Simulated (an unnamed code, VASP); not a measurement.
One calculation of SiN2, two programs

Contents of INCAR:

```
PREC = Accurate
ENCUT = 600
EDIFF = 1E-7
ISMEAR = 0
SIGMA = 0.1
LREAL = False
LASPH = True
NELM = 150
ALGO = Normal
ISIF = 3
LWAVE = False
LCHARG = False
ISPIN = 2
MAGMOM = 0 0 0.42 0.42 0.42 0.42
LORBIT = 11
GGA = PE
IBRION = 2
NSW = 90
EDIFFG = -0.04
```

Contents of KPOINTS:

```
Automatic mesh
0
Gamma
  6 6 2
```

The input POSCAR:

```
SiN2
1.0
    2.5287595476      0.0000000000      0.0000000000
   -1.2643797738      2.1899700083      0.0000000000
    0.0000000000      0.0000000000      9.8358376730
Si N
2 4
Direct
    0.3333333333      0.6666666667      0.2500000000
    0.6666666667      0.3333333333      0.7500000000
    0.3333333333      0.6666666667      0.6275000000
    0.6666666667      0.3333333333      0.1275000000
    0.3333333333      0.6666666667      0.8725000000
    0.6666666667      0.3333333333      0.3725000000
```

Input for the unnamed code:

```yaml
crystal:
  lattice:
    - [2.5287595476, 0.0, 0.0]
    - [-1.2643797738, 2.1899700083, 0.0]
    - [0.0, 0.0, 9.835837673]
  atoms:
    - { symbol: Si, position: [0.3333333333, 0.6666666667, 0.25] }
    - { symbol: Si, position: [0.6666666667, 0.3333333333, 0.75] }
    - { symbol: "N", position: [0.3333333333, 0.6666666667, 0.6275], spin: 0.42 }
    - { symbol: "N", position: [0.6666666667, 0.3333333333, 0.1275], spin: 0.42 }
    - { symbol: "N", position: [0.3333333333, 0.6666666667, 0.8725], spin: 0.42 }
    - { symbol: "N", position: [0.6666666667, 0.3333333333, 0.3725], spin: 0.42 }
basis:
  ecutwfc: 420
kpoints:
  mp_grid: { grid: [6, 6, 2] }
hamiltonian:
  xc: pbe
scf:
  occupations: { method: gaussian, width: 0.1 }
  lower_state_search: "off"
output:
  forces: true
  stress: true
  eigenvalues: true
  populations: true
magnetization:
  spin_polarized: true
relax:
  adjacent_minimum: "off"
  f_tol: 0.04
  max_steps: 70
  cell: { stress_tol: 0.4 }
```

Alike in both runs: task relaxation of cell and atoms; functional PBE; k mesh 6 × 6 × 2; occupations gaussian, width 0.1 eV; collinear spin.

|  | VASP | unnamed code |
| --- | --- | --- |
| version | VASP 6.6.1 | unnamed code |
| potentials or method | VASP PAW PBE potentials, release 64 (Si, N), cutoff 600 eV | scalar-relativistic, plane waves, PAW |
| valence electrons in the cell | 28 | 28 |

```csv
,VASP,unnamed code,unnamed code less VASP
"gap on the k mesh at the Fermi level, each at its own relaxed structure (eV)",0.85,0.93,+0.077
net moment per atom (μB),0.00,0.00,0.000
relaxed volume (Å³/atom),11.66,11.84,+0.180
relaxed length of the cell vector where the two differ most in proportion (Å),9.931,10.078,+0.1477
```

The unnamed code's warnings: seeded moment not kept.

The k mesh is coarse, so the values compare programs but aren't converged. Noted on VASP's run: the volume moved by over 15 %.

Run times:

|  | unnamed code | VASP |
| --- | --- | --- |
| wall time | 43 s | not given |
| run on | 1 thread | 1 core |
| processor | Intel Xeon Platinum 8488C (Sapphire Rapids) | Intel Xeon 6975P-C (Granite Rapids) |
| launch command | `dft run input.yaml --threads 1 --pin off --max-ram 2560MiB --backend cpu --events-out ev --progress --plain --runs-dir out` | `mpirun -np 1 vasp_std > vasp.out` |

Each time is that of a single run on a shared host, so it is rough. The unnamed code's time covers its whole relaxation, of 14 steps. The unnamed code was a development build.
